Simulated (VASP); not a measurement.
# Na (Fd-3m) in VASP: a series of runs, part 2 of 2

VASP 6.6.1. Earlier steps stand in the parts before.

## (3) Relaxation of cell and atoms, RPBE

This run uses another cell than the first one, of 50.91 Å³/atom.

The input, INCAR:

```
SYSTEM = Na
  PREC = Accurate
  ENCUT = 500
  EDIFF = 1E-7
  ISMEAR = -1
  SIGMA = 0.1
  LREAL = .FALSE.
  LASPH = .TRUE.
  NELM = 120
  ALGO = Normal
  ISIF = 3
  LWAVE = .FALSE.
  LCHARG = .FALSE.
  GGA = RP
  IBRION = 2
  NSW = 80
  EDIFFG = -0.01
  GGA_COMPAT = .FALSE.
  NELMIN = 4
```

The input, KPOINTS:

```
regular mesh
0
G
  8 8 8
  0 0 0
```

The input, POSCAR:

```
Na
1.0
    0.0000000000      3.7061924832      3.7061924832
    3.7061924832      0.0000000000      3.7061924832
    3.7061924832      3.7061924832      0.0000000000
Na
2
Direct
    0.1250000000      0.1250000000      0.1250000000
    0.8750000000      0.8750000000      0.8750000000
```

Potentials or basis: VASP PAW PBE potentials, release 64 (Na_pv).

Started as:

```console
> cat potpaw_PBE.64/Na_pv/POTCAR > POTCAR
> mpirun -np 1 vasp_std > vasp.out
```

OUTCAR:

```text
SYSTEM = Na
   PREC = Accurate
   ENCUT = 500
   EDIFF = 1E-7
   ISMEAR = -1
   LREAL = .FALSE.
   LASPH = .TRUE.
   NELM = 120
   ISIF = 3
   GGA = RP
   IBRION = 2
   NSW = 80
   EDIFFG = -0.01
   NELMIN = 4

 ion  position               nearest neighbor table
   1  0.125  0.125  0.125-
   2  0.875  0.875  0.875-

  LATTYP: Found a face centered cubic cell.
 ALAT       =     7.4123849664

  Lattice vectors:

 A1 = (   0.0000000000,   3.7061924832,   3.7061924832)
 A2 = (   3.7061924832,   0.0000000000,   3.7061924832)
 A3 = (   3.7061924832,   3.7061924832,   0.0000000000)

Analysis of symmetry for initial positions (statically):
=====================================================================
 Subroutine PRICEL returns:
 Original cell was already a primitive cell.

 Routine SETGRP: Setting up the symmetry group for a
 face centered cubic supercell.

 Subroutine GETGRP returns: Found 48 space group operations
 (whereof 12 operations were pure point group operations)
 out of a pool of 48 trial point group operations.

The static configuration has the point symmetry D_3d.
 The point group associated with its full space group is O_h .

Analysis of symmetry for dynamics (positions and initial velocities):
=====================================================================
 Subroutine PRICEL returns:
 Original cell was already a primitive cell.

 Routine SETGRP: Setting up the symmetry group for a
 face centered cubic supercell.

 Subroutine GETGRP returns: Found 48 space group operations
 (whereof 12 operations were pure point group operations)
 out of a pool of 48 trial point group operations.

The dynamic configuration has the point symmetry D_3d.
 The point group associated with its full space group is O_h .

 Subroutine INISYM returns: Found 48 space group operations
 (whereof 12 operations are pure point group operations),
 and found     1 'primitive' translations

----------------------------------------------------------------------------------------

                                     Primitive cell

  volume of cell :     101.8155

  direct lattice vectors                    reciprocal lattice vectors
     0.000000000  3.706192483  3.706192483    -0.134909345  0.134909345  0.134909345
     3.706192483  0.000000000  3.706192483     0.134909345 -0.134909345  0.134909345
     3.706192483  3.706192483  0.000000000     0.134909345  0.134909345 -0.134909345

  length of vectors
     5.241347675  5.241347675  5.241347675     0.233669840  0.233669840  0.233669840

  position of ions in fractional coordinates (direct lattice)
     0.125000000  0.125000000  0.125000000
     0.875000000  0.875000000  0.875000000

  ion indices of the primitive-cell ions
   primitive index   ion index
                 1           1
                 2           2

----------------------------------------------------------------------------------------

 KPOINTS: regular mesh

Automatic generation of k-mesh.
 Grid dimensions read from file:
 generate k-points for:    8    8    8

 Generating k-lattice:

  Cartesian coordinates                     Fractional coordinates (reciprocal lattice)
[... 49 lines left out ...]
   NGXF,Y,Z  is equivalent  to a cutoff of  25.37, 25.37, 25.37 a.u.
 SYSTEM =  Na
   PREC   = accura    normal or accurate (medium, high low for compatibility)
   ISTART =      0    job   : 0-new  1-cont  2-samecut
   ICHARG =      2    charge: 1-file 2-atom 10-const
   ISPIN  =      1    spin polarized calculation?
   LNONCOLLINEAR =      F non collinear calculations
   LSORBIT =      F    spin-orbit coupling
   LASPH  =      T    aspherical Exc in radial PAW
   ENCUT  =  500.0 eV  36.75 Ry    6.06 a.u.   9.56  9.56  9.56*2*pi/ulx,y,z
   NELM   =    120;   NELMIN=  4; NELMDL= -5     # of ELM steps
   EDIFF  = 0.1E-06   stopping-criterion for ELM
   LREAL  =      F    real-space projection
   EDIFFG = -.1E-01   stopping-criterion for IOM
   NSW    =     80    number of steps for IOM
   IBRION =      2    ionic relax: 0-MD 1-quasi-New 2-CG
   NFREE  =      1    steps in history (QN), initial steepest desc. (CG)
   ISIF   =      3    stress and relaxation
   ISYM   =      2    0-nonsym 1-usesym 2-fastsym
   POTIM  = 0.5000    time-step for ionic-motion
   TEBEG  =    0.0;   TEEND  =   0.0 temperature during run
   PSTRESS=    0.0 pullay stress
   NELECT =      14.0000    total number of electrons
   NUPDOWN=      -1.0000    fix difference up-down
   EMIN   =  10.00;   EMAX   =-10.00  energy-range for DOS
   EFERMI =   0.00;   METHOD = LEGACY
   ISMEAR =    -1;   SIGMA  =   0.10  broadening in eV -4-tet -1-fermi 0-gaus
   EFERMI_NEDOS =   21; number of points for ismear=-14 and -15
   IALGO  =     38    algorithm
   IMIX   =      4    mixing-type and parameters
     AMIX     =   0.40;   BMIX     =  1.00
     AMIX_MAG =   1.60;   BMIX_MAG =  1.00
  volume/ion in A,a.u.               =      50.91       343.54
  Fermi-wavevector in a.u.,A,eV,Ry     =   0.844980  1.596780  9.714430  0.713990
  Thomas-Fermi vector in A             =   1.960094
   LORBIT       =      0    0 simple, 1 ext, 2 COOP (PROOUT), +10 PAW based schemes
   GGA     = RP    functional components
   LHFCALC =     F    Hartree Fock is set to
   AEXX    =    0.0000 exact exchange contribution
   IVDW    =     0    specifies the selected vdW correction
   LEPSILON=     F    determine dielectric tensor
   LRPA    =     F    only Hartree local field effects (RPA)
 conjugate gradient relaxation of ions
 non-spin polarized calculation
  energy-cutoff  :      500.00
  volume of cell :      101.82
 maximum number of plane-waves:      2637
 NGX is ok and might be reduce to    40

--------------------------------------- Ionic step        1  -------------------------------------------

 number of electron      14.0000020 magnetization

 Free energy of the ion-electron system (eV)
  ---------------------------------------------------
  ext. energy  EPLUGINS =         0.00000000
  ---------------------------------------------------
  free energy    TOTEN  =        -1.73011918 eV

  energy without entropy =       -1.69573240  energy(sigma->0) =       -1.71292579

------------------------ aborting loop because EDIFF is reached ----------------------------------------

  FORCE on cell =-STRESS in cart. coord.  units (eV):
  Direction    XX          YY          ZZ          XY          YZ          ZX
  --------------------------------------------------------------------------------------
  -------------------------------------------------------------------------------------
  Total        0.2772435      0.2772435      0.2772435     -0.0000000      0.0000000      0.0000000
  in kB        4.3627277      4.3627277      4.3627277     -0.0000000      0.0000000      0.0000000
  external PRESSURE =       4.3627277 kB  Pullay stress =       0.0000000 kB
[... 131 lines left out ...]
--------------------------------------- Ionic step        5  -------------------------------------------

 number of electron      13.9999992 magnetization

 Free energy of the ion-electron system (eV)
  ---------------------------------------------------
  ext. energy  EPLUGINS =         0.00000000
  ---------------------------------------------------
  free energy    TOTEN  =        -1.74646668 eV

  energy without entropy =       -1.70983099  energy(sigma->0) =       -1.72814884

 E-fermi :  -0.6256     XC(G=0):  -5.2956

 val. band max:       -0.6420961381   @ k =   0.5000   0.1250   0.0000
 cond. band min:      -0.6100163225   @ k =  -0.3750   0.2500   0.1250
 fundamental gap:      0.0320798156
 Fermi energy:        -0.6256455943

 k-point     1 :       0.0000    0.0000    0.0000
  band No.  band energies     occupation
      1     -26.0682      2.00000
      2     -26.0682      2.00000
      3     -26.0682      2.00000
      4     -26.0399      2.00000
      5     -26.0399      2.00000
      6     -26.0399      2.00000
      7      -3.0705      2.00000
      8       3.8197      0.00000
      9       3.8197      0.00000
     10       3.8197      0.00000
     11       4.1342      0.00000
[... 309 lines left out ...]
 k-point    24 :      -0.3750    0.2500    0.1250
  band No.  band energies     occupation
      1     -26.0735      2.00000
      2     -26.0720      2.00000
      3     -26.0617      2.00000
      4     -26.0466      2.00000
      5     -26.0361      2.00000
      6     -26.0348      2.00000
      7      -1.0898      1.98089
      8      -0.6100      0.92201
      9       1.4400      0.00000
     10       1.7963      0.00000
     11       3.9658      0.00000

 [... further k-points ...]

------------------------ aborting loop because EDIFF is reached ----------------------------------------

  FORCE on cell =-STRESS in cart. coord.  units (eV):
  Direction    XX          YY          ZZ          XY          YZ          ZX
  --------------------------------------------------------------------------------------
  -------------------------------------------------------------------------------------
  Total       -0.0013640     -0.0013640     -0.0013640      0.0000000      0.0000000      0.0000000
  in kB       -0.0190172     -0.0190172     -0.0190172      0.0000000      0.0000000      0.0000000
  external PRESSURE =      -0.0190172 kB  Pullay stress =       0.0000000 kB
[... 17 lines left out ...]
  FREE ENERGIE OF THE ION-ELECTRON SYSTEM (eV)
  ---------------------------------------------------
  free  energy   TOTEN  =        -1.7464666838 eV

  energy  without entropy=       -1.7098309867  energy(sigma->0) =       -1.72814884

 reached required accuracy - stopping structural energy minimisation
```

CONTCAR:

```text
Na
   1.00000000000000
    -0.0000000000000000    3.8587780659250734    3.8587780659250739
     3.8587780659250739   -0.0000000000000000    3.8587780659250739
     3.8587780659250739    3.8587780659250734    0.0000000000000000
  Na
     2
Direct
     0.1250000000000000    0.1250000000000000    0.1250000000000000
     0.8750000000000000    0.8750000000000000    0.8750000000000000

  0.00000000E+00  0.00000000E+00  0.00000000E+00
  0.00000000E+00  0.00000000E+00  0.00000000E+00
```

It took 2 min on 1 thread of Intel Xeon 8481C, shared host; peak memory 0.24 GiB.

Results:

- Free energy: -1.7465 eV
- Relaxed volume: 57.46 Å³/atom
- Relaxed cell: a = 5.457 Å, b = 5.457 Å, c = 5.457 Å, α = 60.00°, β = 60.00°, γ = 60.00°
- Space group after relaxing (to 0.1 Å): Fd-3m (No. 227)
- Energy gained by relaxing: 8.2 meV/atom
- Ionic steps: 5
- Pressure after relaxing: 0.0 GPa
- Band gap on the k mesh: zero (bands 7 and 8 overlap by 0.69 eV)

Step by step:
```csv
step,energy change (eV),largest force (eV/Å),pressure (GPa),volume (Å³)
1,0.0000,0.0000,0.44,101.82
2,-0.0051,0.0000,0.36,103.87
3,-0.0145,0.0000,0.13,110.21
4,-0.0105,0.0000,-0.20,123.64
5,-0.0163,0.0000,0.00,114.92
```

Final structure:
```
CELL_PARAMETERS angstrom
0.00000 3.85878 3.85878
3.85878 0.00000 3.85878
3.85878 3.85878 0.00000
ATOMIC_POSITIONS crystal
Na 0.12500 0.12500 0.12500
Na 0.87500 0.87500 0.87500
```

Levels at points of the mesh, in eV from the Fermi level:
| k point | band 4 | band 5 | band 6 | band 7 | band 8 | band 9 | band 10 | band 11 |
| --- | --- | --- | --- | --- | --- | --- | --- | --- |
| (0.00, 0.00, 0.00) | -25.41 | -25.41 | -25.41 | -2.44 | 4.45 | 4.45 | 4.45 | 4.76 |
| (0.50, 0.00, 0.00) | -25.42 | -25.41 | -25.41 | -0.78 | -0.28 | 3.73 | 3.73 | 4.48 |
| (0.50, 0.50, 0.00) | -25.43 | -25.41 | -25.41 | 0.05 | 0.05 | 2.32 | 2.32 | 2.94 |

Caveat: the PAW data sets were made with another functional, which shifts forces and pressure a little.

The gap in the log of VASP goes by the Fermi energy; the results here count the filled bands.